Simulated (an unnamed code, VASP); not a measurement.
## GaN: VASP beside the unnamed code

```xyz
2
Lattice="0.0000 2.2277 2.2277 2.2277 0.0000 2.2277 2.2277 2.2277 0.0000" Properties=species:S:1:pos:R:3 pbc="T T T"
Ga   -0.0100   -0.0100   -0.0100
N     1.1139    1.1139    1.1139
```

Change from the starting cell: atom 1 moved by [-0.01, -0.01, -0.01] A, PAW files.

Alike in both runs: task single point; functional LDA; k mesh 10 × 10 × 10; non-collinear spin, spin-orbit coupling.

|  | VASP | unnamed code |
| --- | --- | --- |
| version | VASP 6.6.1 | unnamed code |
| potentials or method | VASP PAW LDA potentials, release 64 (Ga_d, N) | PAW with the unnamed code's default frozen-core files, fully relativistic files with spin-orbit coupling |
| plane-wave cutoff (eV) | 600 | 420 |
| occupations | gaussian, width 0.01 eV | fixed |
| valence electrons in the cell | 18 | 18 |

The unnamed code gave:

| Quantity | Value |
| --- | --- |
| pressure (GPa) | 0.0 |
| traceless stress, the component that is largest in VASP (GPa) | -0.63 |
| rms of the force components (eV/Å) | 0.125 |

Q: What did VASP give for the same quantities?

A: Pressure (GPa): 1.0; traceless stress, the component that is largest in VASP (GPa): -0.65; rms of the force components (eV/Å): 0.127.

LDA's correlation is that of Perdew and Zunger in VASP and of Perdew and Wang (1992) in the unnamed code. Atom by atom the forces differ by 0.002 eV/Å (rms over components).

Cost of the runs:

|  | VASP | unnamed code |
| --- | --- | --- |
| wall time | not given | 19 s |
| run on | 1 core | 1 thread |
| processor | virtual AMD Turin | Arm Neoverse V1 |
| launch command | `mpirun -np 1 vasp_ncl > vasp.out` | `dft run input.yaml --threads 1 --pin off --max-ram 3072MiB --backend cpu --events-out ev --progress --plain --runs-dir out` |

Each run was timed once on a host shared with other jobs, which can slow it. A run may also have computed things that aren't shown. The unnamed code was a development build.
